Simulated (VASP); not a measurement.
The system is ScBSb3.

```
Sc B Sb
1.0
     5.63050    0.00000    0.00000
    -2.81525    4.87616    0.00000
     0.00000    0.00000    4.56358
Sc B Sb
1 1 3
Cartesian
  0.0000 0.0000 2.2818
  0.0000 0.0000 0.0000
  2.8153 0.0000 2.2818
  -1.4076 2.4381 2.2818
  1.4076 2.4381 2.2818
```

The cell was generated, and may not be a known phase.

| Property | Result |
| --- | --- |
| Program | VASP 6.6.1 |
| Task | relaxation of cell and atoms |
| Functional | PBE |
| Potentials or basis | VASP PAW PBE potentials, release 64 (Sc_sv, B, Sb) |
| Cutoff | 500 eV |
| k mesh | 3 × 3 × 4 |
| Occupations | gaussian, width 0.2 eV |
| Spin | no spin polarisation |

At the start: pressure 13.4 GPa; volume 25.06 Å³/atom.

How do energy, volume and symmetry change on relaxing?

Over 6 steps the energy falls by 209.4 meV/atom and the volume is 30.01 Å³/atom (+19.7 %); space group P6/mmm (No. 191, to 0.1 Å) before and after.

The path:
| step | energy change (eV) | largest force (eV/Å) | pressure (GPa) | volume (Å³) |
| --- | --- | --- | --- | --- |
| 1 | 0.0000 | 0.0000 | 13.42 | 125.29 |
| 2 | -0.6429 | 0.0000 | -4.14 | 166.70 |
| 3 | -1.0350 | 0.0000 | 0.31 | 147.93 |
| 4 | -1.0350 | 0.0000 | 0.47 | 147.46 |
| 5 | -1.0455 | 0.0000 | 0.23 | 149.05 |
| 6 | -1.0472 | 0.0000 | 0.09 | 150.04 |

Final structure:
```
Sc B Sb
1.0
     6.06592    0.00000    0.00000
    -3.03296    5.25324    0.00000
     0.00000    0.00000    4.70846
Sc B Sb
1 1 3
Direct
  0.00000 0.00000 0.50000
  0.00000 0.00000 0.00000
  0.50000 0.00000 0.50000
  0.00000 0.50000 0.50000
  0.50000 0.50000 0.50000
```

Caveat: the k points lie up to 0.40 Å⁻¹ apart in the final cell, too coarse for converged energies and pressures of a metal; the volume moved by over 15 % at a fixed basis, so the end points are rough; an odd number of electrons without spin polarisation forces a metal; a magnetic or distorted state may lie lower.

Time and hardware: the PBE cell relaxation behind this (5 atoms in its input) needed 5 min of wall time on one MPI rank of Intel Xeon (Emerald Rapids). The command was `mpirun -np 1 vasp_std > vasp.out`. The host was shared with other jobs, which can slow a run.
